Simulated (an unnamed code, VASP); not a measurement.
**C in VASP and in the unnamed code**

The input INCAR:

```
ALGO = Normal ; EDIFF = 1E-7
ENCUT = 520 ; ISIF = 2
ISMEAR = 0 ; LASPH = T
LCHARG = T ; LELF = T
LREAL = F ; LVHAR = T
LWAVE = F ; NBANDS = 26
NELM = 60 ; PREC = Accurate
SIGMA = 0.05
```

File KPOINTS:

```
k-points
0
Gamma
  12 12 4
```

File POSCAR:

```
C
1.0
    2.5186290723      0.0000000000      0.0000000000
   -1.2593145361      2.1811967593      0.0000000000
    0.0000000000      0.0000000000      8.0228736867
C
8
Direct
    0.0000000000      0.0000000000      0.0943974049
    0.0000000000      0.0000000000      0.5943974049
    0.0000000000      0.0000000000      0.4056025951
    0.0000000000      0.0000000000      0.9056025951
    0.3333333333      0.6666666667      0.1544085368
    0.6666666667      0.3333333333      0.6544085368
    0.3333333333      0.6666666667      0.3455914632
    0.6666666667      0.3333333333      0.8455914632
```

Input for the unnamed code:

```yaml
crystal:
  lattice:
    - [2.5186290723, 0.0, 0.0]
    - [-1.2593145361, 2.1811967593, 0.0]
    - [0.0, 0.0, 8.0228736867]
  atoms:
    - { symbol: C, position: [0.0, 0.0, 0.0943974049] }
    - { symbol: C, position: [0.0, 0.0, 0.5943974049] }
    - { symbol: C, position: [0.0, 0.0, 0.4056025951] }
    - { symbol: C, position: [0.0, 0.0, 0.9056025951] }
    - { symbol: C, position: [0.3333333333, 0.6666666667, 0.1544085368] }
    - { symbol: C, position: [0.6666666667, 0.3333333333, 0.6544085368] }
    - { symbol: C, position: [0.3333333333, 0.6666666667, 0.3455914632] }
    - { symbol: C, position: [0.6666666667, 0.3333333333, 0.8455914632] }
basis:
  ecutwfc: 520.0
kpoints:
  mp_grid: { grid: [12, 12, 4] }
hamiltonian:
  xc: lda
  pseudopotentials: { kind: paw, paw: { folder: soft_1 } }
scf:
  occupations: { method: gaussian, width: 0.05 }
output:
  forces: true
  stress: true
  eigenvalues: true
```

Change from the starting cell: mode 21 frozen in at +0.012 Å, strain +e along z and -e/2 along x and y -0.0233.

Alike in both runs: task single point; functional LDA; k mesh 12 × 12 × 4; occupations gaussian, width 0.05 eV; no spin polarisation.

|  | VASP | unnamed code |
| --- | --- | --- |
| version | VASP 6.6.1 | unnamed code |
| potentials or method | VASP PAW LDA potentials, release 64 (C), cutoff 520 eV | scalar-relativistic, plane waves, PAW |
| valence electrons in the cell | 32 | 32 |

The unnamed code gave:

| Item | Value |
| --- | --- |
| gap on the k mesh at the Fermi level (eV) | 4.02 |
| least direct gap on the mesh (eV) | 4.98 |
| pressure (GPa) | 0.7 |
| traceless stress, the component that is largest in VASP (GPa) | 28.88 |
| rms of the force components (eV/Å) | 0.387 |

Which values does VASP return?

gap on the k mesh at the Fermi level (eV): 4.01; least direct gap on the mesh (eV): 4.97; pressure (GPa): 2.4; traceless stress, the component that is largest in VASP (GPa): 28.92; rms of the force components (eV/Å): 0.384.

LDA's correlation is that of Perdew and Zunger in VASP and of Perdew and Wang (1992) in the unnamed code. Atom by atom the forces differ by 0.003 eV/Å (rms over components).

Cost of the runs:

|  | VASP | unnamed code |
| --- | --- | --- |
| wall time | not given | 4.1 s |
| run on | 1 core | 2 threads |
| processor | Intel Xeon Platinum 8259CL (Skylake/Cascade Lake) | Arm Neoverse N1 |
| launch command | `mpirun -np 1 vasp_std > vasp.out` | `dft run input.yaml --threads 2 --pin off --max-ram 4096MiB --backend cpu --events-out ev --progress --plain --runs-dir out` |

Each run was timed once on a host shared with other jobs, which can slow it. A run may also have computed things that aren't shown. The unnamed code was a development build. These times show the scale of the cost.
